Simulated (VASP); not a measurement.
# HfSn2Se6 (P-31m) in VASP: notebook, part 2 of 2

VASP 6.6.1. The steps go on from the part before.

## 3. Relaxation of cell and atoms, PBE

Contents of INCAR:

```
SYSTEM = HfSn2Se6
PREC = Accurate
ENCUT = 600
EDIFF = 1E-6
ISMEAR = 0
SIGMA = 0.02
LREAL = .False.
LASPH = .True.
NELM = 60
ALGO = Normal
ISIF = 3
LWAVE = .False.
LCHARG = .False.
GGA = PE
IBRION = 2
NSW = 100
EDIFFG = -0.01
KPAR = 4
```

Contents of KPOINTS:

```
Automatic mesh
0
Gamma
  6 6 6
  0 0 0
```

Contents of POSCAR:

```
HfSn2Se6
1.0
    6.6873682000      0.0000000000      0.0000000000
   -3.3436841000      5.7914308000      0.0000000000
    0.0000000000      0.0000000000      7.0982450000
Hf Sn Se
1 2 6
Direct
    0.0000000000      0.0000000000      0.0000000000
    0.6666667000      0.3333333000      0.0000000000
    0.3333333000      0.6666667000      0.0000000000
    0.3304010000      0.3304010000      0.7765390000
    0.0000000000      0.6695990000      0.7765390000
    0.6695990000      0.0000000000      0.7765390000
    0.0000000000      0.3304010000      0.2234610000
    0.6695990000      0.6695990000      0.2234610000
    0.3304010000      0.0000000000      0.2234610000
```

Potentials or basis: VASP PAW PBE potentials, release 64 (Hf_pv, Sn_d, Se).

The run is started by

```bash
$ cat potpaw_PBE.64/Hf_pv/POTCAR potpaw_PBE.64/Sn_d/POTCAR potpaw_PBE.64/Se/POTCAR > POTCAR
$ mpirun -np 4 vasp_std > vasp.out
```

OUTCAR:

```text
SYSTEM = HfSn2Se6
   PREC = Accurate
   ENCUT = 600
   EDIFF = 1E-6
   ISMEAR = 0
   LREAL = .False.
   LASPH = .True.
   NELM = 60
   ISIF = 3
   GGA = PE
   IBRION = 2
   NSW = 100
   EDIFFG = -0.01

 ion  position               nearest neighbor table
   1  0.000  0.000  0.000-   6 2.72   9 2.72   4 2.72   7 2.72   8 2.72   5 2.72
   2  0.667  0.333  0.000-   7 2.74   6 2.74   9 2.74   5 2.74   4 2.74   8 2.74
   3  0.333  0.667  0.000-   5 2.74   9 2.74   6 2.74   7 2.74   8 2.74   4 2.74
   4  0.330  0.330  0.777-   1 2.72   2 2.74   3 2.74
   5  0.000  0.670  0.777-   1 2.72   3 2.74   2 2.74
   6  0.670  0.000  0.777-   1 2.72   2 2.74   3 2.74
   7  0.000  0.330  0.223-   1 2.72   2 2.74   3 2.74
   8  0.670  0.670  0.223-   1 2.72   3 2.74   2 2.74
   9  0.330  0.000  0.223-   1 2.72   3 2.74   2 2.74

  LATTYP: Found a hexagonal cell.
 ALAT       =     6.6873682000
 C/A-ratio  =     1.0614407324

  Lattice vectors:

 A1 = (   6.6873682000,   0.0000000000,   0.0000000000)
 A2 = (  -3.3436841000,   5.7914308000,   0.0000000000)
 A3 = (   0.0000000000,   0.0000000000,   7.0982450000)

Analysis of symmetry for initial positions (statically):
=====================================================================
 Subroutine PRICEL returns:
 Original cell was already a primitive cell.

 Routine SETGRP: Setting up the symmetry group for a
 hexagonal supercell.

 Subroutine GETGRP returns: Found 12 space group operations
 (whereof 12 operations were pure point group operations)
 out of a pool of 24 trial point group operations.

The static configuration has the point symmetry D_3d.

Analysis of symmetry for dynamics (positions and initial velocities):
=====================================================================
 Subroutine PRICEL returns:
 Original cell was already a primitive cell.

 Routine SETGRP: Setting up the symmetry group for a
[... 145 lines left out ...]
   GGA     = PE    functional components
   LHFCALC =     F    Hartree Fock is set to
   AEXX    =    0.0000 exact exchange contribution
   IVDW    =     0    specifies the selected vdW correction
   LEPSILON=     F    determine dielectric tensor
   LRPA    =     F    only Hartree local field effects (RPA)
 conjugate gradient relaxation of ions
 non-spin polarized calculation
 Gauss-broadening in eV      SIGMA  =   0.02
  energy-cutoff  :      600.00
  volume of cell :      274.91
 maximum number of plane-waves:      9287
 NGX is ok and might be reduce to    54

--------------------------------------- Ionic step        1  -------------------------------------------

 number of electron      74.0000011 magnetization

 Free energy of the ion-electron system (eV)
  ---------------------------------------------------
  ext. energy  EPLUGINS =         0.00000000
  ---------------------------------------------------
  free energy    TOTEN  =       -44.16560957 eV

  energy without entropy =      -44.16560957  energy(sigma->0) =      -44.16560957

------------------------ aborting loop because EDIFF is reached ----------------------------------------

  FORCE on cell =-STRESS in cart. coord.  units (eV):
  Direction    XX          YY          ZZ          XY          YZ          ZX
  --------------------------------------------------------------------------------------
  -------------------------------------------------------------------------------------
  Total       -0.1141200     -0.1141200     -0.0168271      0.0000000      0.0000000      0.0000000
  in kB       -0.6650895     -0.6650895     -0.0980680      0.0000000      0.0000000      0.0000000
  external PRESSURE =      -0.4760823 kB  Pullay stress =       0.0000000 kB
[... 116 lines left out ...]
--------------------------------------- Ionic step        4  -------------------------------------------

 number of electron      74.0000012 magnetization

 Free energy of the ion-electron system (eV)
  ---------------------------------------------------
  ext. energy  EPLUGINS =         0.00000000
  ---------------------------------------------------
  free energy    TOTEN  =       -44.16592885 eV

  energy without entropy =      -44.16592885  energy(sigma->0) =      -44.16592885

 E-fermi :   2.1660     XC(G=0):  -8.5108

 val. band max:        1.9977339544   @ k =   0.0000   0.0000   0.0000
 cond. band min:       2.3270938110   @ k =   0.5000   0.0000   0.0000
 fundamental gap:      0.3293598566
 Fermi energy:         2.1659732003

 k-point     1 :       0.0000    0.0000    0.0000
  band No.  band energies     occupation
      1     -29.0207      2.00000
      2     -29.0207      2.00000
      3     -28.9728      2.00000
      4     -19.1923      2.00000
      5     -19.1923      2.00000
      6     -19.1827      2.00000
[... 1117 lines left out ...]
     43       6.1620      0.00000
     44       6.4112      0.00000

 [... further k-points ...]

------------------------ aborting loop because EDIFF is reached ----------------------------------------

  FORCE on cell =-STRESS in cart. coord.  units (eV):
  Direction    XX          YY          ZZ          XY          YZ          ZX
  --------------------------------------------------------------------------------------
  -------------------------------------------------------------------------------------
  Total        0.0123700      0.0123700      0.0511729      0.0000000     -0.0000000      0.0000000
  in kB        0.0721347      0.0721347      0.2984111      0.0000000     -0.0000000      0.0000000
  external PRESSURE =       0.1475602 kB  Pullay stress =       0.0000000 kB
[... 24 lines left out ...]
  FREE ENERGIE OF THE ION-ELECTRON SYSTEM (eV)
  ---------------------------------------------------
  free  energy   TOTEN  =       -44.1659288521 eV

  energy  without entropy=      -44.1659288521  energy(sigma->0) =      -44.16592885

 reached required accuracy - stopping structural energy minimisation
```

Wall time 12 min (4 MPI ranks of Oxide Virtual Turin-like, shared host); peak memory 0.77 GiB.

Results:

| Item | Value |
| --- | --- |
| Free energy | -44.1659 eV |
| Relaxed volume | 30.53 Å³/atom |
| Relaxed cell | a = 6.684 Å, b = 6.684 Å, c = 7.102 Å, α = 90.00°, β = 90.00°, γ = 120.00° |
| Space group after relaxing (to 0.1 Å) | P-31m (No. 162) |
| Energy gained by relaxing | 0.0 meV/atom |
| Ionic steps | 4 |
| Pressure after relaxing | 0.0 GPa |
| Largest force after relaxing | 0.007 eV/Å |
| Band gap on the k mesh | 0.33 eV (least direct gap 0.46 eV) |

Forces in eV/Å, atoms in the order of the input:
```
Hf   0.000  0.000  0.000
Sn   0.000  0.000  0.000
Sn   0.000  0.000  0.000
Se  -0.003 -0.006  0.002
Se  -0.003  0.006  0.002
Se   0.007  0.000  0.002
Se   0.003 -0.006 -0.002
Se   0.003  0.006 -0.002
Se  -0.007  0.000 -0.002
```

The path:
| step | energy change (eV) | largest force (eV/Å) | pressure (GPa) | volume (Å³) |
| --- | --- | --- | --- | --- |
| 1 | 0.0000 | 0.0278 | -0.05 | 274.91 |
| 2 | -0.0002 | 0.0156 | 0.07 | 274.55 |
| 3 | -0.0002 | 0.0159 | 0.04 | 274.58 |
| 4 | -0.0003 | 0.0071 | 0.01 | 274.75 |

Final structure:
```cif
data_structure
_symmetry_space_group_name_H-M 'P 1'
_symmetry_Int_Tables_number 1
_cell_length_a 6.6837
_cell_length_b 6.6837
_cell_length_c 7.1019
_cell_angle_alpha 90.000
_cell_angle_beta 90.000
_cell_angle_gamma 120.000
_cell_volume 274.75
loop_
_atom_site_label
_atom_site_type_symbol
_atom_site_fract_x
_atom_site_fract_y
_atom_site_fract_z
_atom_site_occupancy
Hf1 Hf 0.00000 0.00000 0.00000 1
Sn1 Sn 0.66667 0.33333 0.00000 1
Sn2 Sn 0.33333 0.66667 0.00000 1
Se1 Se 0.33004 0.33004 0.77659 1
Se2 Se 0.00000 0.66996 0.77659 1
Se3 Se 0.66996 0.00000 0.77659 1
Se4 Se 0.00000 0.33004 0.22341 1
Se5 Se 0.66996 0.66996 0.22341 1
Se6 Se 0.33004 0.00000 0.22341 1
```

Levels at points of the mesh, in eV from the valence-band top:
```
           k point  band 34  band 35  band 36  band 37  band 38  band 39  band 40  band 41
(0.00, 0.00, 0.00)    -0.47    -0.27     0.00     0.00     0.57     1.72     2.79     2.79
(0.50, 0.00, 0.00)    -0.80    -0.48    -0.26    -0.14     0.33     2.22     2.55     2.63
(0.00, 0.00, 0.50)    -0.35    -0.35    -0.03    -0.03     0.80     2.05     2.74     2.74
(0.50, 0.00, 0.50)    -0.75    -0.68    -0.41    -0.35     0.37     2.22     2.51     2.62
```

Caveat: semilocal functionals underestimate gaps, and a narrow one can read as zero; spin-orbit coupling is left out, which moves the levels of the heavy elements; this functional lacks dispersion, which binds layers or chains, so the pressure and a relaxed spacing across them are unreliable.
